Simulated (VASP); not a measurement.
AlNi3: single point with PBE

AlNi3:

```xyz
4
Lattice="0.0000 2.8019 2.8019 2.8019 0.0000 2.8019 2.8019 2.8019 0.0000" Properties=species:S:1:pos:R:3 pbc="T T T"
Al    2.8019    2.8019    2.8019
Ni    1.4009    1.4009    1.4009
Ni    0.0000    0.0000    0.0000
Ni    4.2028    4.2028    4.2028
```

```yaml
Program: VASP 6.6.1
Task: single point
Functional: PBE
Potentials_or_basis: VASP PAW PBE potentials, release 64 (Al, Ni)
Cutoff: 520 eV
k_mesh: 6 × 6 × 6
Occupations: gaussian, width 0.1 eV
Spin: collinear spin, ferrimagnetic start
Starting_moments: "[0.0, 2.0, -2.0, 2.0] μB"
Dipole_correction: no
Further_INCAR_settings: ALGO = Normal; EDIFF = 1e-06; NBANDS = 28
```

```
Pressure                                              : 7.0 GPa
Net moment                                            : 0.00 μB per cell
Valence electrons inside the program's atomic spheres : Al 0.82; Ni 9.46, 9.40 (each value once)
```

Levels at points of the mesh, in eV from the Fermi level:
Spin up:
```csv
k point,band 14,band 15,band 16,band 17,band 18,band 19
"(0.00, 0.00, 0.00)",-0.51,-0.47,-0.47,5.52,5.52,5.52
"(0.50, 0.00, 0.00)",-0.59,-0.42,-0.42,-0.09,4.40,4.40
"(0.50, 0.50, 0.00)",-0.69,-0.54,-0.32,-0.30,-0.30,0.02
```
Spin down:
```
           k point  band 13  band 14  band 15  band 16  band 17  band 18  band 19  band 20
(0.00, 0.00, 0.00)    -0.51    -0.51    -0.47    -0.47     5.52     5.52     5.52     5.96
(0.50, 0.00, 0.00)    -0.59    -0.59    -0.42    -0.42    -0.09     4.40     4.40     4.84
(0.50, 0.50, 0.00)    -1.00    -0.69    -0.54    -0.32    -0.30    -0.30     0.02     4.34
```

It took 26 s on 1 thread of Intel(R) Xeon(R) 6975P-C (Granite Rapids), with other jobs on the host, peak memory 0.19 GiB.

Caveat: the cell stands under pressure; the moments typed at the start vanished in this run.
